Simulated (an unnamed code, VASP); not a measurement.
# Os in VASP and in the unnamed code

INCAR

```
PREC = Accurate ; ENCUT = 520
EDIFF = 1E-7 ; ISMEAR = -1
SIGMA = 0.05 ; LREAL = F
LASPH = T ; NELM = 60
ALGO = Normal ; ISIF = 2
LWAVE = F ; LCHARG = T
GGA = CA ; LELF = T
LVHAR = T ; NBANDS = 15
```

KPOINTS

```
Automatic mesh
0
Gamma
  11 11 6
```

POSCAR

```
Os
1.0
    2.7700791260      0.0000000000      0.0000000000
   -1.3850395630      2.3989588936      0.0000000000
    0.0000000000      0.0000000000      4.3765446767
Os
2
Direct
    0.6666666667      0.3333333333      0.7500000000
    0.3333333333      0.6666666667      0.2500000000
```

input.yaml

```yaml
crystal:
  lattice:
    - [2.770079126, 0.0, 0.0]
    - [-1.385039563, 2.3989588936, 0.0]
    - [0.0, 0.0, 4.3765446767]
  atoms:
    - { symbol: Os, position: [0.6666666667, 0.3333333333, 0.75] }
    - { symbol: Os, position: [0.3333333333, 0.6666666667, 0.25] }
hamiltonian:
  xc: lda
  pseudopotentials: { kind: paw }
kpoints:
  mp_grid: { grid: [11, 11, 6] }
scf:
  occupations: { method: fermi_dirac, width: 0.05 }
output:
  forces: true
  stress: true
  eigenvalues: true
  write_density: true
  write_potential: true
  elf: true
  volumetric_format: npy
```

Alike in both runs: task single point; functional LDA; k mesh 11 × 11 × 6; occupations fermi-dirac, width 0.05 eV; no spin polarisation.

```csv
,VASP,unnamed code
version,VASP 6.6.1,unnamed code
potentials or method,"VASP PAW LDA potentials, release 64 (Os)",unnamed-code PAW
plane-wave cutoff (eV),520,420
valence electrons in the cell,16,32
```

|  | VASP | unnamed code | unnamed code less VASP |
| --- | --- | --- | --- |
| gap on the k mesh at the Fermi level (eV) | none | none | - |
| pressure (GPa) | -22.6 | -23.1 | -0.49 |
| traceless stress, the component that is largest in VASP (GPa) | -1.07 | -1.00 | +0.076 |

LDA's correlation is that of Perdew and Zunger in VASP and of Perdew and Wang (1992) in the unnamed code. A gap of «none» marks a metal or a gap that the smearing closes. VASP's potentials hold 16 valence electrons a cell and the unnamed code's 32, so a difference there can come from the potentials and not from the codes.

Neither program's run includes spin-orbit coupling.

Cost of the runs:

|  | VASP | unnamed code |
| --- | --- | --- |
| wall time | not given | 1.2 s |
| run on | 1 core | 2 threads |
| processor | Intel Xeon 8259CL | AMD EPYC 7R13 (Zen 3) |
| launch command | `mpirun -np 1 vasp_std > vasp.out` | `dft run input.yaml --threads 2 --pin off --max-ram 5632MiB --backend cpu --events-out ev --progress --plain --runs-dir out` |

Each time is that of a single run on a shared host, so it is rough. A time includes anything else that the run computed. The unnamed code was a development build. These times show the scale of the cost.
